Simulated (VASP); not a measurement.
WS2, 3 atoms in the cell. The cell holds a sheet with vacuum, 3 atoms: a = 3.124 Å, b = 3.124 Å, c = 30.080 Å, α = 90.00°, β = 90.00°, γ = 120.00°. 

```yaml
Program: VASP 6.6.1
Task: single point
Functional: PBEsol
Dispersion: D3(BJ)
Potentials_or_basis: VASP PAW PBE potentials, release 64 (S, W_sv)
Cutoff: 400 eV
k_mesh: 12 × 12 × 1
Occupations: gaussian, width 0.03 eV
Spin: no spin polarisation
Dipole_correction: yes
Further_INCAR_settings: ALGO = Normal; EDIFF = 1e-06; NBANDS = 20; NELMDL = -8
```

Potentials or basis: VASP PAW PBE potentials, release 64 (S, W_sv).

Command:

```bash
$ cat potpaw_PBE.64/S/POTCAR potpaw_PBE.64/W_sv/POTCAR > POTCAR
$ mpirun -np 1 vasp_std > vasp.out
```

Hardware: 1 thread of Intel(R) Xeon(R) Processor (Emerald Rapids) (shared host).

Q: Estimate the wall time of this run.

A: Wall time 2 min on 1 thread of Intel(R) Xeon(R) Processor (Emerald Rapids), with other jobs on the host, peak memory 0.28 GiB. Counts: scf iterations 27, k points 19.
